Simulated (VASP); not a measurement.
# NbP in VASP: notebook

Runs on NbP. Level: PBE. Tasks: single point.

All numbers are computed with VASP 6.6.1; they aren't measurements. Logs are shortened: lines on timing, memory, paths and dates and some standing lists are left out, and cuts for length are marked.

## Step 1: The cell of the first run

The cell holds a disordered packing, 22 atoms: a = 7.100 Å, b = 7.257 Å, c = 7.114 Å, α = 87.90°, β = 88.43°, γ = 89.87°.

## Step 2: Single point, PBE

File INCAR:

```
SYSTEM = NbP
  PREC = Accurate
  ENCUT = 400
  EDIFF = 1E-6
  ISMEAR = -1
  SIGMA = 0.05
  LREAL = .False.
  LASPH = .True.
  NELM = 120
  ALGO = Normal
  ISIF = 2
  LWAVE = .False.
  LCHARG = .False.
  GGA = PE
  ISYM = 0
  NBANDS = 116
  GGA_COMPAT = .False.
```

File KPOINTS:

```
Automatic mesh
0
Gamma
  1 1 1
  0.25 0.25 0.25
```

File POSCAR:

```
NbP
1.0
    7.0993410000      0.0072470000      0.0970110000
    0.0072470000      7.2553080000      0.1316980000
    0.0970110000      0.1316980000      7.1123290000
Nb P
11 11
Direct
    0.0894330196      0.6764837498      0.3844926826
    0.4618772040      0.1321385916      0.6457166763
    0.0891500947      0.7837643772      0.8472867691
    0.4896044785      0.6807948708      0.1271724996
    0.4513918768      0.5422162265      0.5811784340
    0.8439639737      0.3015211173      0.4799026427
    0.7558968573      0.8603772544      0.5504870101
    0.6132855380      0.0895463458      0.1187277026
    0.8312818184      0.4786766768      0.0674040470
   -0.0019466929      0.0940063856      0.1582395018
    0.1231302080      0.3035295553      0.8045168861
    0.5704099015      0.3841861260      0.2917854926
    0.3051547188      0.0676699170      0.9782415356
    0.8746452848      0.5731163460      0.7039046576
    0.0908947560      0.0035078036      0.5217625954
    0.4070725775      0.8484834189      0.4079743658
    0.8298379609      0.8198891113      0.1765944508
    0.2065095198      0.3209910911      0.4519825250
    0.4615710286      0.7990889946      0.7947745542
    0.5232757292      0.4000027244      0.8960565434
    0.8340923577      0.0640871117      0.8279214477
    0.1884662962      0.5083799506      0.0937756217
```

Potentials or basis: VASP PAW PBE potentials, release 64 (Nb_sv, P).

Run with:

```console
$ cat potpaw_PBE.64/Nb_sv/POTCAR potpaw_PBE.64/P/POTCAR > POTCAR
$ mpirun -np 1 vasp_std > vasp.out
```

OUTCAR:

```text
SYSTEM = NbP
   PREC = Accurate
   ENCUT = 400
   EDIFF = 1E-6
   ISMEAR = -1
   LREAL = .False.
   LASPH = .True.
   NELM = 120
   ISIF = 2
   GGA = PE
   ISYM = 0

 ion  position               nearest neighbor table
   1  0.089  0.676  0.384-  22 2.52  17 2.59  16 2.59  15 2.60  18 2.74  14 2.78   7 2.95
   2  0.462  0.132  0.646-  19 2.60  13 2.61  18 2.66  20 2.73  16 2.75  11 2.92   7 2.95  15 2.96
                             5 3.00
   3  0.089  0.784  0.847-  14 2.43  19 2.66  22 2.71  21 2.72  15 2.76  13 2.77  17 2.96
   4  0.490  0.681  0.127-  16 2.43  12 2.49  19 2.50  22 2.50  17 2.66  20 2.67   9 2.86
   5  0.451  0.542  0.581-  19 2.45  20 2.50  12 2.52  16 2.52  18 2.58   2 3.00
   6  0.844  0.302  0.480-  12 2.45  18 2.58  14 2.59  15 2.79  21 2.96  10 2.97
   7  0.756  0.860  0.550-  14 2.47  21 2.58  15 2.60  16 2.70  19 2.71  17 2.72   2 2.95   1 2.95

   8  0.613  0.090  0.119-  13 2.44  17 2.51  12 2.52  21 2.57  10 2.75  20 2.79  16 3.00
   9  0.831  0.479  0.067-  12 2.49  22 2.56  20 2.61  17 2.62  14 2.66   4 2.86
  10  0.998  0.094  0.158-  17 2.32  13 2.51  21 2.67  15 2.74   8 2.75   6 2.97  11 3.01
  11  0.123  0.304  0.805-  13 2.46  18 2.56  22 2.63  21 2.69  14 2.72   2 2.92  10 3.01
  12  0.570  0.384  0.292-   6 2.45   4 2.49   9 2.49   5 2.52   8 2.52  18 2.83  20 2.84
  13  0.305  0.068  0.978-   8 2.44  11 2.46  10 2.51   2 2.61  19 2.61   3 2.77  20 2.90
  14  0.875  0.573  0.704-   3 2.43   7 2.47   6 2.59   9 2.66  11 2.72   1 2.78
  15  0.091  0.004  0.522-  18 2.48   7 2.60   1 2.60  16 2.63  10 2.74   3 2.76   6 2.79  21 2.85
                             2 2.96
  16  0.407  0.848  0.408-   4 2.43   5 2.52   1 2.59  15 2.63   7 2.70   2 2.75  19 2.80   8 3.00

  17  0.830  0.820  0.177-  10 2.32   8 2.51   1 2.59   9 2.62   4 2.66   7 2.72   3 2.96
  18  0.207  0.321  0.452-  15 2.48  11 2.56   5 2.58   6 2.58   2 2.66   1 2.74  12 2.83  22 2.85

  19  0.462  0.799  0.795-   5 2.45   4 2.50   2 2.60  13 2.61   3 2.66   7 2.71  16 2.80
  20  0.523  0.400  0.896-   5 2.50   9 2.61   4 2.67   2 2.73   8 2.79  12 2.84  22 2.85  13 2.90

  21  0.834  0.064  0.828-   8 2.57   7 2.58  10 2.67  11 2.69   3 2.72  15 2.85   6 2.96
  22  0.188  0.508  0.094-   4 2.50   1 2.52   9 2.56  11 2.63   3 2.71  18 2.85  20 2.85

IMPORTANT INFORMATION: All symmetrisations will be switched off!
NOSYMM: (Re-)initialisation of all symmetry stuff for point group C_1.

----------------------------------------------------------------------------------------

                                     Primitive cell

  volume of cell :     366.1496

  direct lattice vectors                    reciprocal lattice vectors
     7.099341000  0.007247000  0.097011000     0.140884485 -0.000105877 -0.001919681
     0.007247000  7.255308000  0.131698000    -0.000105877  0.137876546 -0.002551597
     0.097011000  0.131698000  7.112329000    -0.001919681 -0.002551597  0.140674352

  length of vectors
     7.100007485  7.256506808  7.114209675     0.140897602  0.137900195  0.140710586

  position of ions in fractional coordinates (direct lattice)
     0.089433020  0.676483750  0.384492683
     0.461877204  0.132138592  0.645716676
     0.089150095  0.783764377  0.847286769
     0.489604478  0.680794871  0.127172500
     0.451391877  0.542216227  0.581178434
     0.843963974  0.301521117  0.479902643
[... 14 lines left out ...]
     0.834092358  0.064087112  0.827921448
     0.188466296  0.508379951  0.093775622

  ion indices of the primitive-cell ions
   primitive index   ion index
                 1           1
                 2           2
                 3           3
                 4           4
                 5           5
                 6           6
[... 14 lines left out ...]
                21          21
                22          22

----------------------------------------------------------------------------------------

 KPOINTS: Automatic mesh

Automatic generation of k-mesh.
 Grid dimensions read from file:
 generate k-points for:    1    1    1

 Generating k-lattice:

  Cartesian coordinates                     Fractional coordinates (reciprocal lattice)
     0.140884485 -0.000105877 -0.001919681     1.000000000 -0.000000000 -0.000000000
    -0.000105877  0.137876546 -0.002551597    -0.000000000  1.000000000 -0.000000000
    -0.001919681 -0.002551597  0.140674352     0.000000000 -0.000000000  1.000000000

  Length of vectors
     0.140897602  0.137900195  0.140710586

  Shift w.r.t. Gamma in fractional coordinates (k-lattice)
     0.250000000  0.250000000  0.250000000

 Subroutine IBZKPT returns following result:
 ===========================================

 Found      1 irreducible k-points:

 Following reciprocal coordinates:
            Coordinates               Weight
  0.250000  0.250000  0.250000      2.000000
   k-points           NKPTS =      1   k-points in BZ     NKDIM =      1   number of bands    NBANDS=    116
   number of dos      NEDOS =    301   number of ions     NIONS =     22
   total plane-waves  NPLWV = 110592
   dimension x,y,z NGX =    48 NGY =   48 NGZ =   48
   dimension x,y,z NGXF=    96 NGYF=   96 NGZF=   96
   ions per type =              11  11
   NGX,Y,Z   is equivalent  to a cutoff of  11.24, 11.00, 11.22 a.u.
   NGXF,Y,Z  is equivalent  to a cutoff of  22.48, 21.99, 22.43 a.u.
 SYSTEM =  NbP
   PREC   = accura    normal or accurate (medium, high low for compatibility)
   ISTART =      0    job   : 0-new  1-cont  2-samecut
   ICHARG =      2    charge: 1-file 2-atom 10-const
   ISPIN  =      1    spin polarized calculation?
   LNONCOLLINEAR =      F non collinear calculations
   LSORBIT =      F    spin-orbit coupling
   LASPH  =      T    aspherical Exc in radial PAW
   ENCUT  =  400.0 eV  29.40 Ry    5.42 a.u.  11.58 11.83 11.60*2*pi/ulx,y,z
   NELM   =    120;   NELMIN=  2; NELMDL= -5     # of ELM steps
   EDIFF  = 0.1E-05   stopping-criterion for ELM
   LREAL  =      F    real-space projection
   EDIFFG = 0.1E-04   stopping-criterion for IOM
   NSW    =      0    number of steps for IOM
   IBRION =     -1    ionic relax: 0-MD 1-quasi-New 2-CG
   NFREE  =      0    steps in history (QN), initial steepest desc. (CG)
   ISIF   =      2    stress and relaxation
   ISYM   =      0    0-nonsym 1-usesym 2-fastsym
   POTIM  = 0.5000    time-step for ionic-motion
   TEBEG  =    0.0;   TEEND  =   0.0 temperature during run
   PSTRESS=    0.0 pullay stress
   NELECT =     198.0000    total number of electrons
   NUPDOWN=      -1.0000    fix difference up-down
   EMIN   =  10.00;   EMAX   =-10.00  energy-range for DOS
   EFERMI =   0.00;   METHOD = LEGACY
   ISMEAR =    -1;   SIGMA  =   0.05  broadening in eV -4-tet -1-fermi 0-gaus
   EFERMI_NEDOS =   21; number of points for ismear=-14 and -15
   IALGO  =     38    algorithm
   IMIX   =      4    mixing-type and parameters
     AMIX     =   0.40;   BMIX     =  1.00
     AMIX_MAG =   1.60;   BMIX_MAG =  1.00
  volume/ion in A,a.u.               =      16.64       112.31
  Fermi-wavevector in a.u.,A,eV,Ry     =   1.333758  2.520437 24.203547  1.778911
  Thomas-Fermi vector in A             =   2.462592
   LORBIT       =      0    0 simple, 1 ext, 2 COOP (PROOUT), +10 PAW based schemes
   GGA     = PE    functional components
   LHFCALC =     F    Hartree Fock is set to
   AEXX    =    0.0000 exact exchange contribution
   IVDW    =     0    specifies the selected vdW correction
   LEPSILON=     F    determine dielectric tensor
   LRPA    =     F    only Hartree local field effects (RPA)
 non-spin polarized calculation
  energy-cutoff  :      400.00
  volume of cell :      366.15
 maximum number of plane-waves:      6647
 NGX is ok and might be reduce to    48

 number of electron     198.0000007 magnetization

 Free energy of the ion-electron system (eV)
  ---------------------------------------------------
  ext. energy  EPLUGINS =         0.00000000
  ---------------------------------------------------
  free energy    TOTEN  =      -182.55222822 eV

  energy without entropy =     -182.49290692  energy(sigma->0) =     -182.52256757

 E-fermi :  10.4648     XC(G=0): -11.8029

 val. band max:       10.3307148256   @ k =   0.2500   0.2500   0.2500
 cond. band min:      10.5927697404   @ k =   0.2500   0.2500   0.2500
 fundamental gap:      0.2620549148
 Fermi energy:        10.4647972414

 k-point     1 :       0.2500    0.2500    0.2500
  band No.  band energies     occupation
      1     -45.0380      2.00000
      2     -44.8965      2.00000
      3     -44.8624      2.00000
      4     -44.8193      2.00000
      5     -44.6674      2.00000
      6     -44.5417      2.00000
[... 103 lines left out ...]
    110      11.8756      0.00000
    111      11.9731      0.00000
 [bands above 111 left out]

------------------------ aborting loop because EDIFF is reached ----------------------------------------

  FORCE on cell =-STRESS in cart. coord.  units (eV):
  Direction    XX          YY          ZZ          XY          YZ          ZX
  --------------------------------------------------------------------------------------
  -------------------------------------------------------------------------------------
  Total       -0.7126677     -7.2706516    -11.9070061     -0.8612173      3.4027080     -4.9313377
  in kB       -3.1184523    -31.8145211    -52.1020287     -3.7684679     14.8893842    -21.5782789
  external PRESSURE =     -29.0116674 kB  Pullay stress =       0.0000000 kB

 VOLUME and BASIS-vectors are now :
 -----------------------------------------------------------------------------
  energy-cutoff  :      400.00
  volume of cell :      366.15
      direct lattice vectors                 reciprocal lattice vectors
     7.099341000  0.007247000  0.097011000     0.140884485 -0.000105877 -0.001919681
     0.007247000  7.255308000  0.131698000    -0.000105877  0.137876546 -0.002551597
     0.097011000  0.131698000  7.112329000    -0.001919681 -0.002551597  0.140674352

 POSITION                                       TOTAL-FORCE (eV/Angst)
 -----------------------------------------------------------------------------------
      0.67712      4.95938      2.83241         0.712324     -0.750240     -0.232647
      3.34262      1.04709      4.65476        -0.135042     -0.666464      0.298624
      0.72078      5.79868      6.13805         1.034621      0.772665      0.670867
      3.49314      4.95967      1.04165        -0.995732      0.497170      0.193663
      3.26490      4.01376      4.24873        -0.064373     -0.723906     -0.174763
      6.04033      2.25695      3.53481         0.321031     -0.428652      0.136681
[... 14 lines left out ...]
      6.00229      0.58005      5.97781         0.077303      0.925326     -0.338518
      1.35077      3.70217      0.75220        -0.453179      0.169726     -0.984910
 -----------------------------------------------------------------------------------
    total drift:                               -0.000306      0.000351     -0.000609

  FREE ENERGIE OF THE ION-ELECTRON SYSTEM (eV)
  ---------------------------------------------------
  free  energy   TOTEN  =      -182.5522282232 eV

  energy  without entropy=     -182.4929069199  energy(sigma->0) =     -182.52256757
```

It took 87 s on 1 thread of Intel Xeon 8481C, shared host; peak memory 0.31 GiB.

What came out:

| Item | Value |
| --- | --- |
| Free energy | -182.5522 eV |
| Pressure | -2.9 GPa |
| Largest force | 2.823 eV/Å |

Forces on the atoms (eV/Å):
```
Nb   0.712 -0.750 -0.233
Nb  -0.135 -0.666  0.299
Nb   1.035  0.773  0.671
Nb  -0.996  0.497  0.194
Nb  -0.064 -0.724 -0.175
Nb   0.321 -0.429  0.137
Nb  -1.249  0.131 -0.734
Nb  -0.515  1.037  0.581
Nb   1.236  0.873  0.493
Nb   1.719  0.882  0.265
Nb  -0.226  0.304 -0.006
P    0.069 -0.634  0.125
P   -0.325 -0.438  0.090
P   -0.410 -1.069 -0.274
P   -0.125  0.346  0.114
P    0.870  0.990  0.354
P   -0.728 -2.727 -0.009
P   -0.610  0.687 -0.178
P    0.007  0.376 -0.006
P   -0.212 -0.552 -0.384
P    0.077  0.925 -0.339
P   -0.453  0.170 -0.985
```

Levels at points of the mesh, in eV from the Fermi level:
```
           k point  band 96  band 97  band 98  band 99  band 100  band 101  band 102  band 103
(0.25, 0.25, 0.25)    -0.50    -0.36    -0.22    -0.13      0.13      0.28      0.42      0.53
```

Caveat: the k points lie up to 0.89 Å⁻¹ apart, too coarse for converged energies, forces and pressures; the atoms stand as in a frame of molecular dynamics.

[end of part 1 of 2]
